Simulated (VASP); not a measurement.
## MgO: single point with LDA

MgO:

```
Mg O
1.0
     0.00000    2.11000    2.11000
     2.11000    0.00000    2.11000
     2.11000    2.11000    0.00000
Mg O
1 1
Cartesian
  0.0000 0.0000 0.0000
  2.1100 2.1100 2.1100
```

```
Program                : VASP 6.6.1
Task                   : single point
Functional             : LDA
Potentials or basis    : VASP PAW LDA potentials, release 64 (Mg_sv, O)
Cutoff                 : 840 eV
k mesh                 : 8 × 8 × 8
Occupations            : gaussian, width 0.1 eV
Spin                   : no spin polarisation
Dipole correction      : no
Further INCAR settings : ALGO = Normal; EDIFF = 1e-06; NBANDS = 15
```

| Property | Result |
| --- | --- |
| Pressure | -6.4 GPa |
| Band gap on the k mesh | 4.61 eV |

Levels at points of the mesh, in eV from the valence-band top:
```
           k point  band 6  band 7  band 8  band 9  band 10  band 11
(0.00, 0.00, 0.00)    0.00    0.00    0.00    4.61    15.50    15.50
(0.50, 0.00, 0.00)   -4.67   -0.66   -0.66    7.71    12.35    15.95
(0.50, 0.50, 0.00)   -4.10   -1.36   -1.36    8.89     9.67    12.84
```

It took 9 s on 1 thread of AMD EPYC 7R13 Processor (Zen 3) (shared host), peak memory 0.11 GiB.

Caveat: the cell stands under tension.
